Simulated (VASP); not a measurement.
# Al4B3Sb (P-6m2) in VASP: relaxation of cell and atoms with PBE

Aim: the relaxation of cell and atoms of Al4B3Sb with PBE.

All numbers are computed with VASP 6.6.1; they aren't measurements. Logs are shortened: lines on timing, memory, paths and dates and some standing lists are left out, and cuts for length are marked.

## (1) The cell of the first run

It takes space group P-6m2 (No. 187, hexagonal). The conventional cell has a = 3.543 Å, b = 3.543 Å, c = 10.205 Å, α = 90.00°, β = 90.00°, γ = 120.00°. Al (site symmetry 3m) has 2 Al at 2.35 to 2.65 Å and 3 Sb at 2.36 Å and 3 B at 2.45 Å within 3.1 Å. Within 3.2 Å of Al (site symmetry 3m) lie 6 B at 2.41 to 2.42 Å and 2 Al at 2.56 to 2.65 Å. B (site symmetry -6m2) has 6 Al at 2.41 Å and 6 B at 3.29 Å within 3.3 Å. B (site symmetry 3m) has 6 Al at 2.42 to 2.45 Å and 3 Sb at 3.25 Å and 3 B at 3.29 Å within 3.3 Å. Within 3.1 Å of Sb (site symmetry -6m2) lie 6 Al at 2.36 Å.

The cell was generated, and may not be a known phase.

## (2) Relaxation of cell and atoms, PBE

The input, INCAR:

```
SYSTEM = Al4B3Sb
PREC     = Accurate       ! precision mode
ENCUT    = 500            ! plane-wave cutoff, eV
EDIFF    = 1E-7           ! SCF threshold, eV
ISMEAR   = 0              ! smearing method
SIGMA    = 0.2            ! smearing width, eV
LREAL    = .FALSE.        ! projectors in reciprocal space
LASPH    = .TRUE.         ! aspherical terms in the spheres
NELM     = 120            ! most SCF steps
ALGO     = Normal         ! electronic algorithm
ISIF     = 3              ! what is computed and relaxed
LWAVE    = .FALSE.        ! write WAVECAR
LCHARG   = .FALSE.        ! write CHGCAR
GGA      = PE             ! functional
IBRION   = 2              ! ionic algorithm
NSW      = 36             ! ionic steps
EDIFFG   = -0.08          ! ionic threshold
GGA_COMPAT= .FALSE.      
NELMIN   = 4
```

The input, KPOINTS:

```
Automatic mesh
0
G
  5 5 2
  0 0 0
```

The input, POSCAR:

```
Al4B3Sb
1.0
    3.5425185900      0.0000000000      0.0000000000
   -1.7712592900      3.0679110900      0.0000000000
    0.0000000000      0.0000000000     10.2045375000
Al B Sb
4 3 1
Direct
    0.0000000000      0.0000000000      0.1150030000
    0.0000000000      0.0000000000      0.6256560100
    0.0000000000      0.0000000000      0.3743439900
    0.0000000000      0.0000000000      0.8849970000
    0.6666666700      0.3333333300      0.5000000000
    0.3333333300      0.6666666700      0.2478890000
    0.3333333300      0.6666666700      0.7521110000
    0.6666666700      0.3333333300      0.0000000000
```

Potentials or basis: VASP PAW PBE potentials, release 64 (Al, B, Sb).

On the command line:

```sh
$ cat potpaw_PBE.64/Al/POTCAR potpaw_PBE.64/B/POTCAR potpaw_PBE.64/Sb/POTCAR > POTCAR
$ mpirun -np 1 vasp_std > vasp.out
```

OUTCAR:

```text
SYSTEM = Al4B3Sb
   PREC = Accurate
   ENCUT = 500
   EDIFF = 1E-7
   ISMEAR = 0
   LREAL = .FALSE.
   LASPH = .TRUE.
   NELM = 120
   ISIF = 3
   GGA = PE
   IBRION = 2
   NSW = 36
   EDIFFG = -0.08
   NELMIN = 4

 ion  position               nearest neighbor table
   1  0.000  0.000  0.115-   4 2.35   8 2.36   8 2.36   8 2.36   6 2.45   6 2.45   6 2.45   3 2.65

   2  0.000  0.000  0.626-   5 2.41   5 2.41   5 2.41   7 2.42   7 2.42   7 2.42   3 2.56   4 2.65

   3  0.000  0.000  0.374-   5 2.41   5 2.41   5 2.41   6 2.42   6 2.42   6 2.42   2 2.56   1 2.65

   4  0.000  0.000  0.885-   1 2.35   8 2.36   8 2.36   8 2.36   7 2.45   7 2.45   7 2.45   2 2.65

   5  0.667  0.333  0.500-   2 2.41   3 2.41   2 2.41   3 2.41   2 2.41   3 2.41
   6  0.333  0.667  0.248-   3 2.42   3 2.42   3 2.42   1 2.45   1 2.45   1 2.45
   7  0.333  0.667  0.752-   2 2.42   2 2.42   2 2.42   4 2.45   4 2.45   4 2.45
   8  0.667  0.333  0.000-   1 2.36   4 2.36   1 2.36   4 2.36   1 2.36   4 2.36

  LATTYP: Found a hexagonal cell.
 ALAT       =     3.5425185900
 C/A-ratio  =     2.8805882710

  Lattice vectors:

 A1 = (   3.5425185900,   0.0000000000,   0.0000000000)
 A2 = (  -1.7712592900,   3.0679110900,   0.0000000000)
 A3 = (   0.0000000000,   0.0000000000,  10.2045375000)

Analysis of symmetry for initial positions (statically):
=====================================================================
 Subroutine PRICEL returns:
 Original cell was already a primitive cell.

 Routine SETGRP: Setting up the symmetry group for a
 hexagonal supercell.

 Subroutine GETGRP returns: Found 12 space group operations
 (whereof 12 operations were pure point group operations)
 out of a pool of 24 trial point group operations.

The static configuration has the point symmetry D_3h.

Analysis of symmetry for dynamics (positions and initial velocities):
=====================================================================
 Subroutine PRICEL returns:
 Original cell was already a primitive cell.

 Routine SETGRP: Setting up the symmetry group for a
 hexagonal supercell.

 Subroutine GETGRP returns: Found 12 space group operations
 (whereof 12 operations were pure point group operations)
 out of a pool of 24 trial point group operations.

The dynamic configuration has the point symmetry D_3h.

 Subroutine INISYM returns: Found 12 space group operations
 (whereof 12 operations are pure point group operations),
 and found     1 'primitive' translations

----------------------------------------------------------------------------------------

                                     Primitive cell

  volume of cell :     110.9043

  direct lattice vectors                    reciprocal lattice vectors
     3.542518590  0.000000000  0.000000000     0.282285039  0.162977343  0.000000000
    -1.771259290  3.067911090  0.000000000     0.000000000  0.325954687  0.000000000
     0.000000000  0.000000000 10.204537500     0.000000000  0.000000000  0.097995622

  length of vectors
     3.542518590  3.542518585 10.204537500     0.325954687  0.325954687  0.097995622

  position of ions in fractional coordinates (direct lattice)
     0.000000000  0.000000000  0.115003000
     0.000000000  0.000000000  0.625656010
     0.000000000  0.000000000  0.374343990
     0.000000000  0.000000000  0.884997000
     0.666666670  0.333333330  0.500000000
     0.333333330  0.666666670  0.247889000
     0.333333330  0.666666670  0.752111000
     0.666666670  0.333333330  0.000000000

  ion indices of the primitive-cell ions
   primitive index   ion index
                 1           1
                 2           2
                 3           3
                 4           4
                 5           5
                 6           6
                 7           7
                 8           8

----------------------------------------------------------------------------------------

 KPOINTS: Automatic mesh

Automatic generation of k-mesh.
 Grid dimensions read from file:
 generate k-points for:    5    5    2

 Generating k-lattice:

  Cartesian coordinates                     Fractional coordinates (reciprocal lattice)
     0.056457008  0.032595469  0.000000000     0.200000000  0.000000000  0.000000000
     0.000000000  0.065190937  0.000000000     0.000000000  0.200000000  0.000000000
     0.000000000  0.000000000  0.048997811     0.000000000  0.000000000  0.500000000

  Length of vectors
     0.065190937  0.065190937  0.048997811

  Shift w.r.t. Gamma in fractional coordinates (k-lattice)
     0.000000000  0.000000000  0.000000000

 Subroutine IBZKPT returns following result:
 ===========================================

 Found     10 irreducible k-points:

 Following reciprocal coordinates:
            Coordinates               Weight
  0.000000  0.000000  0.000000      1.000000
  0.200000 -0.000000  0.000000      6.000000
  0.400000  0.000000  0.000000      6.000000
  0.200000  0.200000  0.000000      6.000000
  0.400000  0.200000  0.000000      6.000000
  0.000000  0.000000  0.500000      1.000000
  0.200000 -0.000000  0.500000      6.000000
  0.400000  0.000000  0.500000      6.000000
  0.200000  0.200000  0.500000      6.000000
  0.400000  0.200000  0.500000      6.000000
   k-points           NKPTS =     10   k-points in BZ     NKDIM =     10   number of bands    NBANDS=     18
   number of dos      NEDOS =    301   number of ions     NIONS =      8
   total plane-waves  NPLWV =  62720
   dimension x,y,z NGX =    28 NGY =   28 NGZ =   80
   dimension x,y,z NGXF=    56 NGYF=   56 NGZF=  160
   ions per type =               4   3   1
   NGX,Y,Z   is equivalent  to a cutoff of  13.14, 13.14, 13.03 a.u.
   NGXF,Y,Z  is equivalent  to a cutoff of  26.28, 26.28, 26.07 a.u.
 SYSTEM =  Al4B3Sb
   PREC   = accura    normal or accurate (medium, high low for compatibility)
   ISTART =      0    job   : 0-new  1-cont  2-samecut
   ICHARG =      2    charge: 1-file 2-atom 10-const
   ISPIN  =      1    spin polarized calculation?
   LNONCOLLINEAR =      F non collinear calculations
   LSORBIT =      F    spin-orbit coupling
   LASPH  =      T    aspherical Exc in radial PAW
   ENCUT  =  500.0 eV  36.75 Ry    6.06 a.u.   6.46  6.46 18.61*2*pi/ulx,y,z
   NELM   =    120;   NELMIN=  4; NELMDL= -5     # of ELM steps
   EDIFF  = 0.1E-06   stopping-criterion for ELM
   LREAL  =      F    real-space projection
   EDIFFG = -.8E-01   stopping-criterion for IOM
   NSW    =     36    number of steps for IOM
   IBRION =      2    ionic relax: 0-MD 1-quasi-New 2-CG
   NFREE  =      1    steps in history (QN), initial steepest desc. (CG)
   ISIF   =      3    stress and relaxation
   ISYM   =      2    0-nonsym 1-usesym 2-fastsym
   POTIM  = 0.5000    time-step for ionic-motion
   TEBEG  =    0.0;   TEEND  =   0.0 temperature during run
   PSTRESS=    0.0 pullay stress
   NELECT =      26.0000    total number of electrons
   NUPDOWN=      -1.0000    fix difference up-down
   EMIN   =  10.00;   EMAX   =-10.00  energy-range for DOS
   EFERMI =   0.00;   METHOD = LEGACY
   ISMEAR =     0;   SIGMA  =   0.20  broadening in eV -4-tet -1-fermi 0-gaus
   EFERMI_NEDOS =   21; number of points for ismear=-14 and -15
   IALGO  =     38    algorithm
   IMIX   =      4    mixing-type and parameters
     AMIX     =   0.40;   BMIX     =  1.00
     AMIX_MAG =   1.60;   BMIX_MAG =  1.00
  volume/ion in A,a.u.               =      13.86        93.55
  Fermi-wavevector in a.u.,A,eV,Ry     =   1.009446  1.907577 13.864088  1.018982
  Thomas-Fermi vector in A             =   2.142375
   LORBIT       =      0    0 simple, 1 ext, 2 COOP (PROOUT), +10 PAW based schemes
   GGA     = PE    functional components
   LHFCALC =     F    Hartree Fock is set to
   AEXX    =    0.0000 exact exchange contribution
   IVDW    =     0    specifies the selected vdW correction
   LEPSILON=     F    determine dielectric tensor
   LRPA    =     F    only Hartree local field effects (RPA)
 conjugate gradient relaxation of ions
 non-spin polarized calculation
 Gauss-broadening in eV      SIGMA  =   0.20
  energy-cutoff  :      500.00
  volume of cell :      110.90
 maximum number of plane-waves:      2846
 NGX is ok and might be reduce to    28

--------------------------------------- Ionic step        1  -------------------------------------------

 number of electron      26.0000000 magnetization

 Free energy of the ion-electron system (eV)
  ---------------------------------------------------
  ext. energy  EPLUGINS =         0.00000000
  ---------------------------------------------------
  free energy    TOTEN  =       -29.22894656 eV

  energy without entropy =      -29.14492392  energy(sigma->0) =      -29.18693524

------------------------ aborting loop because EDIFF is reached ----------------------------------------

  FORCE on cell =-STRESS in cart. coord.  units (eV):
  Direction    XX          YY          ZZ          XY          YZ          ZX
  --------------------------------------------------------------------------------------
  -------------------------------------------------------------------------------------
  Total       14.1248223     14.1248223     14.7498970      0.0000000      0.0000000      0.0000000
  in kB      204.0541080    204.0541077    213.0842437      0.0000003      0.0000000      0.0000000
  external PRESSURE =     207.0641532 kB  Pullay stress =       0.0000000 kB
[... 69 lines left out ...]
  energy  without entropy=      -32.1151354262  energy(sigma->0) =      -32.15653799

--------------------------------------- Ionic step        3  -------------------------------------------

 number of electron      26.0000000 magnetization

 E-fermi :   5.8389     XC(G=0):  -9.9094

 val. band max:        5.7734177390   @ k =   0.4000   0.0000   0.5000
 cond. band min:       5.8562701273   @ k =   0.2000  -0.0000   0.0000
 fundamental gap:      0.0828523884
 Fermi energy:         5.8388785343

 k-point     1 :       0.0000    0.0000    0.0000
  band No.  band energies     occupation
      1      -6.6334      2.00000
      2      -3.6620      2.00000
      3      -3.6175      2.00000
      4      -0.9836      2.00000
      5       0.1937      2.00000
      6       4.6689      2.00000
[... 10 lines left out ...]
     17       8.7730      0.00000
     18       9.2464      0.00000
[... 222 lines left out ...]
  FREE ENERGIE OF THE ION-ELECTRON SYSTEM (eV)
  ---------------------------------------------------
  free  energy   TOTEN  =       -32.4277146866 eV

  energy  without entropy=      -32.3340163634  energy(sigma->0) =      -32.38086552

[... ionic steps 4 to 15 ...]

--------------------------------------- Ionic step       16  -------------------------------------------

 number of electron      25.9999999 magnetization

------------------------ aborting loop because EDIFF is reached ----------------------------------------

  FORCE on cell =-STRESS in cart. coord.  units (eV):
  Direction    XX          YY          ZZ          XY          YZ          ZX
  --------------------------------------------------------------------------------------
  -------------------------------------------------------------------------------------
  Total        1.4379063      1.4379063      1.8216388      0.0000000      0.0000000      0.0000000
  in kB       20.8003588     20.8003588     26.3513280      0.0000000      0.0000000      0.0000000
  external PRESSURE =      22.6506819 kB  Pullay stress =       0.0000000 kB
[... 69 lines left out ...]
  energy  without entropy=      -35.3720948795  energy(sigma->0) =      -35.41631204

--------------------------------------- Ionic step       18  -------------------------------------------

 number of electron      25.9999999 magnetization

 Free energy of the ion-electron system (eV)
  ---------------------------------------------------
  ext. energy  EPLUGINS =         0.00000000
  ---------------------------------------------------
  free energy    TOTEN  =       -35.46676761 eV

  energy without entropy =      -35.37813861  energy(sigma->0) =      -35.42245311

 E-fermi :   7.5605     XC(G=0): -10.5900

 val. band max:        7.5493822012   @ k =   0.2000   0.2000   0.0000
 cond. band min:       7.6054973777   @ k =   0.2000  -0.0000   0.0000
 fundamental gap:      0.0561151765
 Fermi energy:         7.5605440013

 k-point     1 :       0.0000    0.0000    0.0000
  band No.  band energies     occupation
      1      -5.3838      2.00000
      2      -3.9906      2.00000
      3      -3.5902      2.00000
      4      -1.9923      2.00000
      5      -0.3193      2.00000
      6       2.6984      2.00000
[... 10 lines left out ...]
     17      13.4336      0.00000
     18      14.6748      0.00000
[... 222 lines left out ...]
  FREE ENERGIE OF THE ION-ELECTRON SYSTEM (eV)
  ---------------------------------------------------
  free  energy   TOTEN  =       -35.4667676115 eV

  energy  without entropy=      -35.3781386101  energy(sigma->0) =      -35.42245311

 reached required accuracy - stopping structural energy minimisation
```

It took 6 min on 1 thread of Intel Xeon (Emerald Rapids), shared host; peak memory 0.26 GiB.

Results:

```yaml
Free_energy: -35.4668 eV
Relaxed_volume: 14.12 Å³/atom
Relaxed_cell: a = 3.142 Å, b = 3.142 Å, c = 13.212 Å, α = 90.00°, β = 90.00°, γ = 120.00°
Space_group_after_relaxing_to_0.1_Å: P-6m2 (No. 187)
Energy_gained_by_relaxing: 779.7 meV/atom
Ionic_steps: 18
Pressure_after_relaxing: 0.1 GPa
Largest_force_after_relaxing: 0.077 eV/Å
Band_gap_on_the_k_mesh: zero (bands 13 and 14 overlap by 3.99 eV)
```

Forces on the atoms (eV/Å):
```
Al   0.000  0.000  0.041
Al   0.000  0.000  0.077
Al   0.000  0.000 -0.077
Al   0.000  0.000 -0.041
B    0.000  0.000  0.000
B    0.000  0.000 -0.052
B    0.000  0.000  0.052
Sb   0.000  0.000  0.000
```

The path:
| step | energy change (eV) | largest force (eV/Å) | pressure (GPa) | volume (Å³) |
| --- | --- | --- | --- | --- |
| 1 | 0.0000 | 8.1764 | 20.71 | 110.90 |
| 2 | -2.9690 | 1.4085 | -9.57 | 142.22 |
| 3 | -3.1988 | 1.5963 | -5.59 | 133.18 |
| 4 | -4.0508 | 1.1397 | -2.82 | 125.69 |
| 5 | -4.6545 | 0.9251 | 2.57 | 116.99 |
| 6 | -3.8600 | 3.0137 | 25.68 | 100.08 |
| 7 | -4.7764 | 1.2867 | 5.89 | 113.31 |
| 8 | -5.4200 | 1.3609 | 2.37 | 115.13 |
| 9 | -5.7691 | 1.4689 | -0.04 | 116.64 |
| 10 | -5.6927 | 1.6788 | -1.17 | 118.46 |
| 11 | -5.8199 | 1.5624 | -1.06 | 117.60 |
| 12 | -5.8264 | 1.5459 | -0.88 | 117.39 |
| 13 | -6.0756 | 0.9167 | -2.09 | 116.78 |
| 14 | -6.1945 | 0.3212 | -2.76 | 116.08 |
| 15 | -6.1958 | 0.3807 | -2.78 | 115.99 |
| 16 | -6.2161 | 0.2404 | 2.27 | 110.76 |
| 17 | -6.2316 | 0.1959 | 0.15 | 112.78 |
| 18 | -6.2378 | 0.0775 | 0.13 | 112.99 |

Final structure:
```cif
data_structure
_symmetry_space_group_name_H-M 'P 1'
_symmetry_Int_Tables_number 1
_cell_length_a 3.1425
_cell_length_b 3.1425
_cell_length_c 13.2124
_cell_angle_alpha 90.000
_cell_angle_beta 90.000
_cell_angle_gamma 120.000
_cell_volume 112.99
loop_
_atom_site_label
_atom_site_type_symbol
_atom_site_fract_x
_atom_site_fract_y
_atom_site_fract_z
_atom_site_occupancy
Al1 Al 0.00000 0.00000 0.18798 1
Al2 Al 0.00000 0.00000 0.60778 1
Al3 Al 0.00000 0.00000 0.39222 1
Al4 Al 0.00000 0.00000 0.81202 1
B1 B 0.66667 0.33333 0.50000 1
B2 B 0.33333 0.66667 0.27981 1
B3 B 0.33333 0.66667 0.72019 1
Sb1 Sb 0.66667 0.33333 0.00000 1
```

Levels at points of the mesh, in eV from the Fermi level:
```
           k point  band 10  band 11  band 12  band 13  band 14  band 15
(0.00, 0.00, 0.00)     2.37     2.37     2.45     2.45     2.87     2.87
(0.00, 0.00, 0.50)     2.37     2.38     2.44     2.44     2.87     2.87
```

Caveat: the k points lie up to 0.46 Å⁻¹ apart in the final cell, too coarse for converged energies and pressures of a metal; a cell axis changed by over 15 % at a fixed basis, so the end point is rough; spin-orbit coupling is left out, which moves the levels of the heavy elements; the relaxation stopped at a loose force limit of 0.08 eV/Å, so its end isn't a converged minimum.

The gap in the log of VASP goes by the Fermi energy; the results here count the filled bands.